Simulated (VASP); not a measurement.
BO2, 6 atoms in the cell. It takes space group P4_2/mnm (No. 136, tetragonal). The conventional cell has a = 4.318 Å, b = 4.318 Å, c = 2.506 Å, α = 90.00°, β = 90.00°, γ = 90.00°. B (site symmetry mmm) has 6 O at 1.74 to 1.84 Å within 2.3 Å. Within 2.3 Å of O (site symmetry m2m) lie 3 B at 1.74 to 1.84 Å. 

```yaml
Program: VASP 6.6.1
Task: single point
Functional: PBE
Potentials_or_basis: VASP PAW PBE potentials, release 64 (B, O)
Cutoff: 520 eV
k_mesh: 8 × 8 × 13
Occupations: fermi-dirac, width 0.1345 eV
Spin: no spin polarisation
Dipole_correction: no
k_mesh_for_the_DOS: 12 × 12 × 20
Occupations_for_the_DOS: tetrahedron
Further_INCAR_settings: ALGO = Normal; EDIFF = 1e-06
```

Potentials or basis: VASP PAW PBE potentials, release 64 (B, O).

The run is started by

```bash
$ cat potpaw_PBE.64/B/POTCAR potpaw_PBE.64/O/POTCAR > POTCAR
$ cp INCAR.step1 INCAR
$ cp KPOINTS.step1 KPOINTS
$ mpirun -np 1 vasp_std > vasp.out
$ cp INCAR.step2 INCAR
$ cp KPOINTS.step2 KPOINTS
$ mpirun -np 1 vasp_std > vasp.out
```

Hardware: 1 thread of Intel Xeon 8481C (shared host).

Q: How long does it take, and how much memory?

A: Wall time 3 min on 1 thread of Intel Xeon 8481C, with other jobs on the host, peak memory 0.31 GiB. Counts: k points 308.
